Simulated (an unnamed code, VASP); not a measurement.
# One calculation of Fe, two programs

File INCAR:

```
SYSTEM = Fe
  PREC = Accurate
  ENCUT = 520
  EDIFF = 1E-6
  ISMEAR = -1
  SIGMA = 0.1
  LREAL = .FALSE.
  LASPH = .TRUE.
  NELM = 150
  ALGO = Normal
  ISIF = 2
  LWAVE = .FALSE.
  LCHARG = .FALSE.
  ISPIN = 2
  MAGMOM = 2.5
  LORBIT = 11
  LMAXMIX = 4
  LDIPOL = .TRUE.
  IDIPOL = 3
  DIPOL = 0.5 0.5 0.500
  GGA = PE
  NBANDS = 14
```

Contents of KPOINTS:

```
Automatic mesh
0
G
  17 17 1
  0 0 0
```

File POSCAR:

```
Fe
1.0
    2.4520239144      0.0000000000      0.0000000000
   -0.8173413048      2.3117903167      0.0000000000
    0.0000000000      0.0000000000      7.0000000000
Fe
1
Direct
    0.0000000000      0.0000000000      0.5000000000
```

Input for the unnamed code:

```yaml
crystal:
  lattice:
    - [2.4520239144, 0.0, 0.0]
    - [-0.8173413048, 2.3117903167, 0.0]
    - [0.0, 0.0, 7.0]
  atoms:
    - { symbol: Fe, position: [0.0, 0.0, 0.5], spin: 2.5 }
magnetization:
  spin_polarized: true
kpoints:
  mp_grid: { grid: [17, 17, 1] }
scf:
  occupations: { method: fermi_dirac, width: 0.1 }
hamiltonian:
  xc: pbe
  pseudopotentials: { kind: all_electron, lapw: { basis_error: 0.001 } }
output:
  forces: true
  stress: true
  eigenvalues: true
efield:
  axis: 3
  amplitude: 0
  dipole_correction: true
```

Alike in both runs: task single point; functional PBE; k mesh 17 × 17 × 1; occupations fermi-dirac, width 0.1 eV; collinear spin.

```csv
,VASP,unnamed code
version,VASP 6.6.1,unnamed code
potentials or method,"VASP PAW PBE potentials, release 64 (Fe), cutoff 520 eV","all-electron LAPW, scalar-relativistic"
```

VASP gave:

```
net moment per atom (μB)                                      : 2.91
size of the moment on the site where the two differ most (μB) : 2.84
```

Problem. Estimate the unnamed code's values.

Solution. net moment per atom (μB): 2.91; size of the moment on the site where the two differ most (μB): 2.87.

Site moments also hang on the region over which each program counts them. The unnamed code ran all-electron here, and VASP with PAW potentials. The unnamed code's warnings: vacuum density over bound.

Time and hardware:

|  | unnamed code | VASP |
| --- | --- | --- |
| wall time | 8.9 s | not given |
| run on | 2 threads | 1 core |
| processor | AMD EPYC 9R45 (Zen 5) | Intel Xeon 6975P-C (Granite Rapids) |
| launch command | `dft run input.yaml --threads 2 --pin off --max-ram 6144MiB --backend cpu --events-out ev --progress --plain --runs-dir out` | `mpirun -np 1 vasp_std > vasp.out` |

Each run was timed once on a shared host, so it is rough. A run may also have computed things that aren't shown. The unnamed code was a development build. These times show the scale of the cost.
